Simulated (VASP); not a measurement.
A run of VASP 6.6.1 is set up as follows.

Contents of INCAR:

```
PREC     = Accurate       # precision mode
ENCUT    = 600            # plane-wave cutoff, eV
EDIFF    = 1E-6           # SCF threshold, eV
ISMEAR   = 0              # smearing method
SIGMA    = 0.1            # smearing width, eV
LREAL    = False          # projectors in reciprocal space
LASPH    = True           # aspherical terms in the spheres
NELM     = 80             # most SCF steps
ALGO     = Fast           # electronic algorithm
ISIF     = 3              # what is computed and relaxed
LWAVE    = False          # write WAVECAR
LCHARG   = False          # write CHGCAR
GGA      = PE             # functional
IBRION   = 2              # ionic algorithm
NSW      = 100            # ionic steps
EDIFFG   = -0.01          # ionic threshold
```

The input KPOINTS:

```
Automatic mesh
0
Gamma
  12 12 12
```

The input POSCAR:

```
Sc2GaN3
1.0
    2.8310142184      1.6344868211      2.8190634780
   -2.8310142184      1.6344868211      2.8190634780
    0.0000000000     -3.2689736422      2.8190634780
Sc Ga N
2 1 3
Direct
    0.1903080323      0.1903080323      0.1903080323
    0.8096919677      0.8096919677      0.8096919677
    0.5000000000      0.5000000000      0.5000000000
    0.0000000000      0.5000000000      0.5000000000
    0.5000000000      0.5000000000      0.0000000000
    0.5000000000      0.0000000000      0.5000000000
```

Potentials or basis: VASP PAW PBE potentials, release 64 (Sc_sv, Ga_d, N).

Launch:

```console
$ cat potpaw_PBE.64/Sc_sv/POTCAR potpaw_PBE.64/Ga_d/POTCAR potpaw_PBE.64/N/POTCAR > POTCAR
$ mpirun -np 1 vasp_std > vasp.out
```

**Question.** Estimate the band gap on the k mesh.

**Answer.** Zero (bands 25 and 26 overlap by 0.55 eV).

**Question.** Predict the relaxed cell.

**Answer.** a = 4.324 Å, b = 4.324 Å, c = 4.324 Å, α = 82.01°, β = 82.01°, γ = 82.01°.

**Question.** Estimate the relaxed volume.

**Answer.** 13.11 Å³/atom.

Forces in eV/Å, atoms in the order of the input:
```
Sc   0.000  0.000  0.006
Sc   0.000  0.000 -0.006
Ga   0.000  0.000  0.000
N    0.000  0.000  0.000
N    0.000  0.000  0.000
N    0.000  0.000  0.000
```

Timing: the PBE cell relaxation behind this (6 atoms in its input) took 34 min of wall time on one MPI rank of AMD EPYC 9755. The host was shared with other jobs.
